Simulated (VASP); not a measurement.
# MoS2 (P4_2/mnm) in VASP: single point with PBE

Aim: the single point of MoS2 with PBE.

Program: VASP 6.6.1. These are calculated values, not measurements. Logs are shortened: lines on timing, memory, paths and dates and some standing lists are left out, and cuts for length are marked.

### 1 The cell of the first run

It takes space group P4_2/mnm (No. 136, tetragonal). The conventional cell has a = 5.843 Å, b = 5.843 Å, c = 3.241 Å, α = 90.00°, β = 90.00°, γ = 90.00°. Mo (site symmetry mmm) has 6 S at 2.37 to 2.39 Å within 3.1 Å. S (site symmetry m2m) has 3 Mo at 2.37 to 2.39 Å within 3.1 Å.

### 2 Single point, PBE

Contents of INCAR:

```
SYSTEM = MoS2
PREC = Accurate
ENCUT = 500
EDIFF = 1E-6
ISMEAR = -1
SIGMA = 0.02
LREAL = .FALSE.
LASPH = .TRUE.
NELM = 120
ALGO = Normal
ISIF = 2
LWAVE = .FALSE.
LCHARG = .FALSE.
GGA = PE
NBANDS = 35
GGA_COMPAT = .FALSE.
```

Contents of KPOINTS:

```
regular mesh
0
G
  4 4 8
  0 0 0
```

Contents of POSCAR:

```
MoS2
1.0
    5.8432008932      0.0000000000      0.0000000000
    0.0000000000      5.8432008932      0.0000000000
    0.0000000000      0.0000000000      3.2413634867
Mo S
2 4
Direct
    0.0000000000      0.0000000000      0.0000000000
    0.5000000000      0.5000000000      0.5000000000
    0.2873805568      0.2873805568      0.0000000000
    0.2126194432      0.7873805568      0.5000000000
    0.7873805568      0.2126194432      0.5000000000
    0.7126194432      0.7126194432      0.0000000000
```

Potentials or basis: VASP PAW PBE potentials, release 64 (Mo_sv, S).

The run is started by

```
cat potpaw_PBE.64/Mo_sv/POTCAR potpaw_PBE.64/S/POTCAR > POTCAR
mpirun -np 1 vasp_std > vasp.out
```

OUTCAR:

```text
SYSTEM = MoS2
   PREC = Accurate
   ENCUT = 500
   EDIFF = 1E-6
   ISMEAR = -1
   LREAL = .FALSE.
   LASPH = .TRUE.
   NELM = 120
   ISIF = 2
   GGA = PE

 ion  position               nearest neighbor table
   1  0.000  0.000  0.000-   3 2.37   6 2.37   5 2.39   4 2.39   4 2.39   5 2.39
   2  0.500  0.500  0.500-   4 2.37   5 2.37   3 2.39   6 2.39   3 2.39   6 2.39
   3  0.287  0.287  0.000-   1 2.37   2 2.39   2 2.39
   4  0.213  0.787  0.500-   2 2.37   1 2.39   1 2.39
   5  0.787  0.213  0.500-   2 2.37   1 2.39   1 2.39
   6  0.713  0.713  0.000-   1 2.37   2 2.39   2 2.39

  LATTYP: Found a simple tetragonal cell.
 ALAT       =     5.8432008932
 C/A-ratio  =     0.5547239511

  Lattice vectors:

 A1 = (   5.8432008932,   0.0000000000,   0.0000000000)
 A2 = (   0.0000000000,   5.8432008932,   0.0000000000)
 A3 = (   0.0000000000,   0.0000000000,   3.2413634867)

Analysis of symmetry for initial positions (statically):
=====================================================================
 Subroutine PRICEL returns:
 Original cell was already a primitive cell.

 Routine SETGRP: Setting up the symmetry group for a
 simple tetragonal supercell.

 Subroutine GETGRP returns: Found 16 space group operations
 (whereof  8 operations were pure point group operations)
 out of a pool of 16 trial point group operations.

The static configuration has the point symmetry D_2h.
 The point group associated with its full space group is D_4h.

Analysis of symmetry for dynamics (positions and initial velocities):
=====================================================================
 Subroutine PRICEL returns:
 Original cell was already a primitive cell.

 Routine SETGRP: Setting up the symmetry group for a
 simple tetragonal supercell.

 Subroutine GETGRP returns: Found 16 space group operations
 (whereof  8 operations were pure point group operations)
 out of a pool of 16 trial point group operations.

The dynamic configuration has the point symmetry D_2h.
 The point group associated with its full space group is D_4h.

 Subroutine INISYM returns: Found 16 space group operations
 (whereof  8 operations are pure point group operations),
 and found     1 'primitive' translations

----------------------------------------------------------------------------------------

                                     Primitive cell

  volume of cell :     110.6699

  direct lattice vectors                    reciprocal lattice vectors
     5.843200893  0.000000000  0.000000000     0.171139076  0.000000000  0.000000000
     0.000000000  5.843200893  0.000000000     0.000000000  0.171139076  0.000000000
     0.000000000  0.000000000  3.241363487     0.000000000  0.000000000  0.308512144

  length of vectors
     5.843200893  5.843200893  3.241363487     0.171139076  0.171139076  0.308512144

  position of ions in fractional coordinates (direct lattice)
     0.000000000  0.000000000  0.000000000
     0.500000000  0.500000000  0.500000000
     0.287380557  0.287380557  0.000000000
     0.212619443  0.787380557  0.500000000
     0.787380557  0.212619443  0.500000000
     0.712619443  0.712619443  0.000000000

  ion indices of the primitive-cell ions
   primitive index   ion index
                 1           1
                 2           2
                 3           3
                 4           4
                 5           5
                 6           6

----------------------------------------------------------------------------------------

 KPOINTS: regular mesh

Automatic generation of k-mesh.
 Grid dimensions read from file:
 generate k-points for:    4    4    8

 Generating k-lattice:

  Cartesian coordinates                     Fractional coordinates (reciprocal lattice)
     0.042784769  0.000000000  0.000000000     0.250000000  0.000000000  0.000000000
     0.000000000  0.042784769  0.000000000     0.000000000  0.250000000  0.000000000
     0.000000000  0.000000000  0.038564018     0.000000000  0.000000000  0.125000000

  Length of vectors
     0.042784769  0.042784769  0.038564018

  Shift w.r.t. Gamma in fractional coordinates (k-lattice)
     0.000000000  0.000000000  0.000000000

 Subroutine IBZKPT returns following result:
 ===========================================

 Found     30 irreducible k-points:

 Following reciprocal coordinates:
            Coordinates               Weight
  0.000000  0.000000  0.000000      1.000000
  0.250000  0.000000  0.000000      4.000000
  0.500000  0.000000  0.000000      2.000000
  0.250000  0.250000  0.000000      4.000000
  0.500000  0.250000  0.000000      4.000000
  0.500000  0.500000  0.000000      1.000000
[... 16 lines left out ...]
  0.500000  0.250000  0.375000      8.000000
  0.500000  0.500000  0.375000      2.000000
 [... further k-points ...]
   k-points           NKPTS =     30   k-points in BZ     NKDIM =     30   number of bands    NBANDS=     35
   number of dos      NEDOS =    301   number of ions     NIONS =      6
   total plane-waves  NPLWV =  55296
   dimension x,y,z NGX =    48 NGY =   48 NGZ =   24
   dimension x,y,z NGXF=    96 NGYF=   96 NGZF=   48
   ions per type =               2   4
   NGX,Y,Z   is equivalent  to a cutoff of  13.66, 13.66, 12.31 a.u.
   NGXF,Y,Z  is equivalent  to a cutoff of  27.31, 27.31, 24.62 a.u.
 SYSTEM =  MoS2
   PREC   = accura    normal or accurate (medium, high low for compatibility)
   ISTART =      0    job   : 0-new  1-cont  2-samecut
   ICHARG =      2    charge: 1-file 2-atom 10-const
   ISPIN  =      1    spin polarized calculation?
   LNONCOLLINEAR =      F non collinear calculations
   LSORBIT =      F    spin-orbit coupling
   LASPH  =      T    aspherical Exc in radial PAW
   ENCUT  =  500.0 eV  36.75 Ry    6.06 a.u.  10.65 10.65  5.91*2*pi/ulx,y,z
   NELM   =    120;   NELMIN=  2; NELMDL= -5     # of ELM steps
   EDIFF  = 0.1E-05   stopping-criterion for ELM
   LREAL  =      F    real-space projection
   EDIFFG = 0.1E-04   stopping-criterion for IOM
   NSW    =      0    number of steps for IOM
   IBRION =     -1    ionic relax: 0-MD 1-quasi-New 2-CG
   NFREE  =      0    steps in history (QN), initial steepest desc. (CG)
   ISIF   =      2    stress and relaxation
   ISYM   =      2    0-nonsym 1-usesym 2-fastsym
   POTIM  = 0.5000    time-step for ionic-motion
   TEBEG  =    0.0;   TEEND  =   0.0 temperature during run
   PSTRESS=    0.0 pullay stress
   NELECT =      52.0000    total number of electrons
   NUPDOWN=      -1.0000    fix difference up-down
   EMIN   =  10.00;   EMAX   =-10.00  energy-range for DOS
   EFERMI =   0.00;   METHOD = LEGACY
   ISMEAR =    -1;   SIGMA  =   0.02  broadening in eV -4-tet -1-fermi 0-gaus
   EFERMI_NEDOS =   21; number of points for ismear=-14 and -15
   IALGO  =     38    algorithm
   IMIX   =      4    mixing-type and parameters
     AMIX     =   0.40;   BMIX     =  1.00
     AMIX_MAG =   1.60;   BMIX_MAG =  1.00
  volume/ion in A,a.u.               =      18.44       124.47
  Fermi-wavevector in a.u.,A,eV,Ry     =   1.272720  2.405092 22.038933  1.619816
  Thomas-Fermi vector in A             =   2.405583
   LORBIT       =      0    0 simple, 1 ext, 2 COOP (PROOUT), +10 PAW based schemes
   GGA     = PE    functional components
   LHFCALC =     F    Hartree Fock is set to
   AEXX    =    0.0000 exact exchange contribution
   IVDW    =     0    specifies the selected vdW correction
   LEPSILON=     F    determine dielectric tensor
   LRPA    =     F    only Hartree local field effects (RPA)
 non-spin polarized calculation
  energy-cutoff  :      500.00
  volume of cell :      110.67
 maximum number of plane-waves:      2848
 NGX is ok and might be reduce to    48

 number of electron      51.9999991 magnetization

 Free energy of the ion-electron system (eV)
  ---------------------------------------------------
  ext. energy  EPLUGINS =         0.00000000
  ---------------------------------------------------
  free energy    TOTEN  =       -41.22967511 eV

  energy without entropy =      -41.22499174  energy(sigma->0) =      -41.22733343

 E-fermi :   7.0332     XC(G=0): -10.6785

 val. band max:        7.0194205450   @ k =   0.2500   0.0000   0.2500
 cond. band min:       7.0386219264   @ k =   0.2500   0.2500   0.2500
 fundamental gap:      0.0192013814
 Fermi energy:         7.0331809431

 k-point     1 :       0.0000    0.0000    0.0000
  band No.  band energies     occupation
      1     -54.5062      2.00000
      2     -54.5054      2.00000
      3     -28.6488      2.00000
      4     -28.6488      2.00000
      5     -28.6085      2.00000
      6     -28.6085      2.00000
[... 27 lines left out ...]
     34      12.2363      0.00000
     35      13.2395      0.00000

 k-point     2 :       0.2500    0.0000    0.0000
  band No.  band energies     occupation
      1     -54.5061      2.00000
      2     -54.5055      2.00000
      3     -28.6475      2.00000
      4     -28.6475      2.00000
      5     -28.6099      2.00000
      6     -28.6098      2.00000
[... 27 lines left out ...]
     34      12.0708      0.00000
     35      13.0013      0.00000

 k-point     3 :       0.5000    0.0000    0.0000
  band No.  band energies     occupation
      1     -54.5058      2.00000
      2     -54.5058      2.00000
      3     -28.6462      2.00000
      4     -28.6462      2.00000
      5     -28.6113      2.00000
      6     -28.6113      2.00000
[... 27 lines left out ...]
     34      10.7657      0.00000
     35      13.5907      0.00000
[... 723 lines left out ...]
 k-point    23 :       0.5000    0.2500    0.3750
  band No.  band energies     occupation
      1     -54.4930      2.00000
      2     -54.4930      2.00000
      3     -28.7290      2.00000
      4     -28.7290      2.00000
      5     -28.6298      2.00000
      6     -28.6298      2.00000
[... 27 lines left out ...]
     34      11.6999      0.00000
     35      13.5186      0.00000

 k-point    24 :       0.5000    0.5000    0.3750
  band No.  band energies     occupation
      1     -54.4930      2.00000
      2     -54.4930      2.00000
      3     -28.7288      2.00000
      4     -28.7288      2.00000
      5     -28.6301      2.00000
      6     -28.6301      2.00000
[... 27 lines left out ...]
     34      11.1212      0.00000
     35      12.9921      0.00000

 [... further k-points ...]

------------------------ aborting loop because EDIFF is reached ----------------------------------------

  FORCE on cell =-STRESS in cart. coord.  units (eV):
  Direction    XX          YY          ZZ          XY          YZ          ZX
  --------------------------------------------------------------------------------------
  -------------------------------------------------------------------------------------
  Total        1.0761468      1.0761468      0.2641780      0.0000000      0.0000000      0.0000000
  in kB       15.5794718     15.5794718      3.8245283      0.0000000      0.0000000      0.0000000
  external PRESSURE =      11.6611573 kB  Pullay stress =       0.0000000 kB

 VOLUME and BASIS-vectors are now :
 -----------------------------------------------------------------------------
  energy-cutoff  :      500.00
  volume of cell :      110.67
      direct lattice vectors                 reciprocal lattice vectors
     5.843200893  0.000000000  0.000000000     0.171139076  0.000000000  0.000000000
     0.000000000  5.843200893  0.000000000     0.000000000  0.171139076  0.000000000
     0.000000000  0.000000000  3.241363487     0.000000000  0.000000000  0.308512144

 POSITION                                       TOTAL-FORCE (eV/Angst)
 -----------------------------------------------------------------------------------
      0.00000      0.00000      0.00000        -0.000000      0.000000     -0.000000
      2.92160      2.92160      1.62068        -0.000000      0.000000     -0.000000
      1.67922      1.67922      0.00000        -0.046243     -0.046243      0.000000
      1.24238      4.60082      1.62068         0.046243     -0.046243     -0.000000
      4.60082      1.24238      1.62068        -0.046243      0.046243     -0.000000
      4.16398      4.16398      0.00000         0.046243      0.046243     -0.000000
 -----------------------------------------------------------------------------------
    total drift:                                0.000000     -0.000000      0.000000

  FREE ENERGIE OF THE ION-ELECTRON SYSTEM (eV)
  ---------------------------------------------------
  free  energy   TOTEN  =       -41.2296751138 eV

  energy  without entropy=      -41.2249917373  energy(sigma->0) =      -41.22733343
```

Run time: 74 s. Hardware: 1 thread of Intel Xeon 8481C, shared host; peak memory 0.27 GiB.

Results:

```
Free energy            : -41.2297 eV
Pressure               : 1.2 GPa
Largest force          : 0.065 eV/Å
Band gap on the k mesh : zero (bands 26 and 27 overlap by 0.86 eV)
```

Forces on the atoms (eV/Å):
```
Mo   0.000  0.000  0.000
Mo   0.000  0.000  0.000
S   -0.046 -0.046  0.000
S    0.046 -0.046  0.000
S   -0.046  0.046  0.000
S    0.046  0.046  0.000
```

Caveat: the structure was generated, so it needn't be the stable form of MoS2.
